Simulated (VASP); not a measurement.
# Si in VASP: single point with PBE+D3(BJ)

Aim: the single point of Si with PBE+D3(BJ).

Program: VASP 6.6.1. These are calculated values, not measurements. Logs are shortened: lines on timing, memory, paths and dates and some standing lists are left out, and cuts for length are marked.

### Step 1. The cell of the first run

The cell holds a slab with vacuum, 4 atoms: a = 3.848 Å, b = 3.848 Å, c = 18.442 Å, α = 90.00°, β = 90.00°, γ = 120.00°.

### Step 2. Single point, PBE+D3(BJ) (layers slid over each other)

Contents of INCAR:

```
SYSTEM = Si
PREC = Accurate ; ENCUT = 400
EDIFF = 1E-6 ; ISMEAR = 0
SIGMA = 0.1 ; LREAL = .False.
LASPH = .True. ; NELM = 120
ALGO = Normal ; ISIF = 2
LWAVE = .False. ; LCHARG = .False.
LDIPOL = .True. ; IDIPOL = 3
DIPOL = 0.5 0.5 0.389 ; GGA = PE
IVDW = 12 ; NBANDS = 16
GGA_COMPAT = .False. ; NELMDL = -8
```

Contents of KPOINTS:

```
regular mesh
0
Gamma
  9 9 1
  0 0 0
```

Contents of POSCAR:

```
Si
1.0
    3.8475254764      0.0000000000      0.0000000000
   -1.9237627382      3.3320548043      0.0000000000
    0.0000000000      0.0000000000     18.4415958250
Si
4
Direct
    0.3333333333      0.6666666667      0.2695427207
    0.6666666667      0.3333333333      0.2440135899
    1.0000000000      1.0000000000      0.5336629172
    0.6666666667      1.3333333333      0.5081337863
```

Potentials or basis: VASP PAW PBE potentials, release 64 (Si).

Launch:

```
> cat potpaw_PBE.64/Si/POTCAR > POTCAR
> mpirun -np 1 vasp_std > vasp.out
```

OUTCAR:

```text
SYSTEM = Si
   PREC = Accurate
   ENCUT = 400
   EDIFF = 1E-6
   ISMEAR = 0
   LREAL = .False.
   LASPH = .True.
   NELM = 120
   ISIF = 2
   GGA = PE
   IVDW = 12
   NELMDL = -8
 IVDW          = 12

 ion  position               nearest neighbor table
   1  0.333  0.667  0.270-   2 2.27   2 2.27   2 2.27
   2  0.667  0.333  0.244-   1 2.27   1 2.27   1 2.27
   3  0.000  0.000  0.534-   4 2.27   4 2.27   4 2.27
   4  0.667  0.333  0.508-   3 2.27   3 2.27   3 2.27

  LATTYP: Found a hexagonal cell.
 ALAT       =     3.8475254764
 C/A-ratio  =     4.7931055787

  Lattice vectors:

 A1 = (   3.8475254764,   0.0000000000,   0.0000000000)
 A2 = (  -1.9237627382,   3.3320548043,   0.0000000000)
 A3 = (   0.0000000000,   0.0000000000,  18.4415958250)

Analysis of symmetry for initial positions (statically):
=====================================================================
 Subroutine PRICEL returns:
 Original cell was already a primitive cell.

 Routine SETGRP: Setting up the symmetry group for a
 hexagonal supercell.

 Subroutine GETGRP returns: Found  6 space group operations
 (whereof  6 operations were pure point group operations)
 out of a pool of 24 trial point group operations.

The static configuration has the point symmetry C_3v.

Analysis of symmetry for dynamics (positions and initial velocities):
=====================================================================
 Subroutine PRICEL returns:
 Original cell was already a primitive cell.

 Routine SETGRP: Setting up the symmetry group for a
 hexagonal supercell.

 Subroutine GETGRP returns: Found  6 space group operations
 (whereof  6 operations were pure point group operations)
 out of a pool of 24 trial point group operations.

The dynamic configuration has the point symmetry C_3v.

 Subroutine INISYM returns: Found  6 space group operations
 (whereof  6 operations are pure point group operations),
 and found     1 'primitive' translations

----------------------------------------------------------------------------------------

                                     Primitive cell

  volume of cell :     236.4243

  direct lattice vectors                    reciprocal lattice vectors
     3.847525476  0.000000000  0.000000000     0.259907311  0.150057556  0.000000000
    -1.923762738  3.332054804  0.000000000     0.000000000  0.300115112  0.000000000
     0.000000000  0.000000000 18.441595825     0.000000000  0.000000000  0.054225242

  length of vectors
     3.847525476  3.847525476 18.441595825     0.300115112  0.300115112  0.054225242

  position of ions in fractional coordinates (direct lattice)
     0.333333333  0.666666667  0.269542721
     0.666666667  0.333333333  0.244013590
     0.000000000  0.000000000  0.533662917
     0.666666667  0.333333333  0.508133786

  ion indices of the primitive-cell ions
   primitive index   ion index
                 1           1
                 2           2
                 3           3
                 4           4

----------------------------------------------------------------------------------------

 KPOINTS: regular mesh

Automatic generation of k-mesh.
 Grid dimensions read from file:
 generate k-points for:    9    9    1

 Generating k-lattice:

  Cartesian coordinates                     Fractional coordinates (reciprocal lattice)
     0.028878590  0.016673062  0.000000000     0.111111111  0.000000000  0.000000000
     0.000000000  0.033346124  0.000000000     0.000000000  0.111111111  0.000000000
     0.000000000  0.000000000  0.054225242     0.000000000  0.000000000  1.000000000

  Length of vectors
     0.033346124  0.033346124  0.054225242

  Shift w.r.t. Gamma in fractional coordinates (k-lattice)
     0.000000000  0.000000000  0.000000000

 Subroutine IBZKPT returns following result:
 ===========================================

 Found     12 irreducible k-points:

 Following reciprocal coordinates:
            Coordinates               Weight
  0.000000  0.000000  0.000000      1.000000
  0.111111  0.000000  0.000000      6.000000
  0.222222 -0.000000  0.000000      6.000000
  0.333333  0.000000  0.000000      6.000000
  0.444444 -0.000000  0.000000      6.000000
  0.111111  0.111111  0.000000      6.000000
  0.222222  0.111111  0.000000     12.000000
  0.333333  0.111111  0.000000     12.000000
  0.444444  0.111111  0.000000      6.000000
  0.222222  0.222222  0.000000      6.000000
  0.333333  0.222222  0.000000     12.000000
  0.333333  0.333333  0.000000      2.000000
   k-points           NKPTS =     12   k-points in BZ     NKDIM =     12   number of bands    NBANDS=     16
   number of dos      NEDOS =    301   number of ions     NIONS =      4
   total plane-waves  NPLWV =  94080
   dimension x,y,z NGX =    28 NGY =   28 NGZ =  120
   dimension x,y,z NGXF=    56 NGYF=   56 NGZF=  240
   ions per type =               4
   NGX,Y,Z   is equivalent  to a cutoff of  12.10, 12.10, 10.82 a.u.
   NGXF,Y,Z  is equivalent  to a cutoff of  24.20, 24.20, 21.64 a.u.
 SYSTEM =  Si
   PREC   = accura    normal or accurate (medium, high low for compatibility)
   ISTART =      0    job   : 0-new  1-cont  2-samecut
   ICHARG =      2    charge: 1-file 2-atom 10-const
   ISPIN  =      1    spin polarized calculation?
   LNONCOLLINEAR =      F non collinear calculations
   LSORBIT =      F    spin-orbit coupling
   LASPH  =      T    aspherical Exc in radial PAW
   ENCUT  =  400.0 eV  29.40 Ry    5.42 a.u.   6.27  6.27 30.07*2*pi/ulx,y,z
   NELM   =    120;   NELMIN=  2; NELMDL= -8     # of ELM steps
   EDIFF  = 0.1E-05   stopping-criterion for ELM
   LREAL  =      F    real-space projection
   EDIFFG = 0.1E-04   stopping-criterion for IOM
   NSW    =      0    number of steps for IOM
   IBRION =     -1    ionic relax: 0-MD 1-quasi-New 2-CG
   NFREE  =      0    steps in history (QN), initial steepest desc. (CG)
   ISIF   =      2    stress and relaxation
   ISYM   =      2    0-nonsym 1-usesym 2-fastsym
   POTIM  = 0.5000    time-step for ionic-motion
   TEBEG  =    0.0;   TEEND  =   0.0 temperature during run
   PSTRESS=    0.0 pullay stress
   NELECT =      16.0000    total number of electrons
   NUPDOWN=      -1.0000    fix difference up-down
   EMIN   =  10.00;   EMAX   =-10.00  energy-range for DOS
   EFERMI =   0.00;   METHOD = LEGACY
   ISMEAR =     0;   SIGMA  =   0.10  broadening in eV -4-tet -1-fermi 0-gaus
   EFERMI_NEDOS =   21; number of points for ismear=-14 and -15
   IALGO  =     38    algorithm
   IMIX   =      4    mixing-type and parameters
     AMIX     =   0.40;   BMIX     =  1.00
     AMIX_MAG =   1.60;   BMIX_MAG =  1.00
  volume/ion in A,a.u.               =      59.11       398.87
  Fermi-wavevector in a.u.,A,eV,Ry     =   0.667141  1.260713  6.055637  0.445077
  Thomas-Fermi vector in A             =   1.741657
   LORBIT       =      0    0 simple, 1 ext, 2 COOP (PROOUT), +10 PAW based schemes
   GGA     = PE    functional components
   LHFCALC =     F    Hartree Fock is set to
   AEXX    =    0.0000 exact exchange contribution
   IVDW    =    12    specifies the selected vdW correction
   LEPSILON=     F    determine dielectric tensor
   LRPA    =     F    only Hartree local field effects (RPA)
 non-spin polarized calculation
 Gauss-broadening in eV      SIGMA  =   0.10
  energy-cutoff  :      400.00
  volume of cell :      236.42
 maximum number of plane-waves:      4311
 NGX is ok and might be reduce to    28

 dipolmoment           0.000000      0.000000     -0.000006 electrons x Angstroem

 number of electron      16.0000000 magnetization

 dipolmoment           0.000000      0.000000      0.001803 electrons x Angstroem

 Free energy of the ion-electron system (eV)
  ---------------------------------------------------
  ext. energy  EPLUGINS =         0.00000000
  ---------------------------------------------------
  free energy    TOTEN  =       -19.15060383 eV

  energy without entropy =      -19.14781223  energy(sigma->0) =      -19.14920803

 E-fermi :  -0.9984     XC(G=0):  -4.2847

 val. band max:       -1.0112861272   @ k =   0.3333   0.3333   0.0000
 cond. band min:      -0.9856312652   @ k =   0.3333   0.3333   0.0000
 fundamental gap:      0.0256548620
 Fermi energy:        -0.9983812916

 k-point     1 :       0.0000    0.0000    0.0000
  band No.  band energies     occupation
      1     -12.1182      2.00000
      2     -12.0724      2.00000
      3      -4.4452      2.00000
      4      -3.9403      2.00000
      5      -2.1893      2.00000
      6      -2.1893      2.00000
[... 8 lines left out ...]
     15       2.0650      0.00000
     16       2.3403      0.00000

 k-point     2 :       0.1111    0.0000    0.0000
  band No.  band energies     occupation
      1     -11.9726      2.00000
      2     -11.9270      2.00000
      3      -4.3399      2.00000
      4      -3.8782      2.00000
      5      -3.1475      2.00000
      6      -3.1153      2.00000
[... 8 lines left out ...]
     15       2.5655      0.00000
     16       2.5907      0.00000

 k-point     3 :       0.2222   -0.0000    0.0000
  band No.  band energies     occupation
      1     -11.5417      2.00000
      2     -11.4970      2.00000
      3      -5.0205      2.00000
      4      -4.9950      2.00000
      5      -3.7635      2.00000
      6      -3.2995      2.00000
[... 8 lines left out ...]
     15       3.8577      0.00000
     16       3.8856      0.00000
[... 134 lines left out ...]
 k-point    11 :       0.3333    0.2222    0.0000
  band No.  band energies     occupation
      1      -9.6206      2.00000
      2      -9.5870      2.00000
      3      -8.0660      2.00000
      4      -8.0428      2.00000
      5      -5.0549      2.00000
      6      -5.0337      2.00000
[... 8 lines left out ...]
     15       4.6650      0.00000
     16       5.1259      0.00000

 k-point    12 :       0.3333    0.3333    0.0000
  band No.  band energies     occupation
      1      -8.8241      2.00000
      2      -8.8081      2.00000
      3      -8.7924      2.00000
      4      -8.7831      2.00000
      5      -5.4629      2.00000
      6      -5.4493      2.00000
[... 8 lines left out ...]
     15       5.0436      0.00000
     16       5.3033      0.00000

------------------------ aborting loop because EDIFF is reached ----------------------------------------

 vacuum level on the upper side and lower side of the slab       (xc-potential included)        -0.148        -0.167

 Edisp (eV)   -0.91135

 E8    (eV) :    -0.3858

  FORCE on cell =-STRESS in cart. coord.  units (eV):
  Direction    XX          YY          ZZ          XY          YZ          ZX
  --------------------------------------------------------------------------------------
  -------------------------------------------------------------------------------------
  Total      -0.11048    -0.11048    -0.71391     0.00000     0.00000     0.00000
  in kB      -0.74870    -0.74870    -4.83795     0.00000     0.00000     0.00000
  external pressure =       -2.11 kB  Pullay stress =        0.00 kB

 VOLUME and BASIS-vectors are now :
 -----------------------------------------------------------------------------
  energy-cutoff  :      400.00
  volume of cell :      236.42
      direct lattice vectors                 reciprocal lattice vectors
     3.847525476  0.000000000  0.000000000     0.259907311  0.150057556  0.000000000
    -1.923762738  3.332054804  0.000000000     0.000000000  0.300115112  0.000000000
     0.000000000  0.000000000 18.441595825     0.000000000  0.000000000  0.054225242

 POSITION                                       TOTAL-FORCE (eV/Angst)
 -----------------------------------------------------------------------------------
     -0.00000      2.22137      4.97080        -0.000000      0.000000      0.091059
      1.92376      1.11068      4.50000        -0.000000      0.000000      0.055553
      0.00000      0.00000      9.84160         0.000000      0.000000     -0.037623
      1.92376      1.11068      9.37080        -0.000000     -0.000000     -0.108990
 -----------------------------------------------------------------------------------
    total drift:                               -0.000000     -0.000000      0.000032

  FREE ENERGIE OF THE ION-ELECTRON SYSTEM (eV)
  ---------------------------------------------------
  free  energy   TOTEN  =       -20.0619584850 eV

  energy  without entropy=      -20.0591668881  energy(sigma->0) =      -20.06056269

 vacuum level on the upper side and lower side of the slab         3.515         3.499
```

Run time: 94 s. Hardware: 1 thread of Intel Xeon 8481C, shared host; peak memory 0.28 GiB.

What came out:

```
Free energy                : -20.0620 eV
Largest force              : 0.109 eV/Å
Band gap on the k mesh     : 0.03 eV
Dispersion energy per atom : -0.228 eV
```

Forces on the atoms (eV/Å):
```
Si   0.000  0.000  0.091
Si   0.000  0.000  0.056
Si   0.000  0.000 -0.038
Si   0.000  0.000 -0.109
```

Levels at points of the mesh, in eV from the valence-band top:
| k point | band 4 | band 5 | band 6 | band 7 | band 8 | band 9 | band 10 | band 11 | band 12 | band 13 |
| --- | --- | --- | --- | --- | --- | --- | --- | --- | --- | --- |
| (0.00, 0.00, 0.00) | -2.93 | -1.18 | -1.18 | -1.16 | -1.16 | 2.05 | 2.09 | 2.22 | 3.05 | 3.05 |

Caveat: the cell differs from its parent crystal (layers slid over each other).
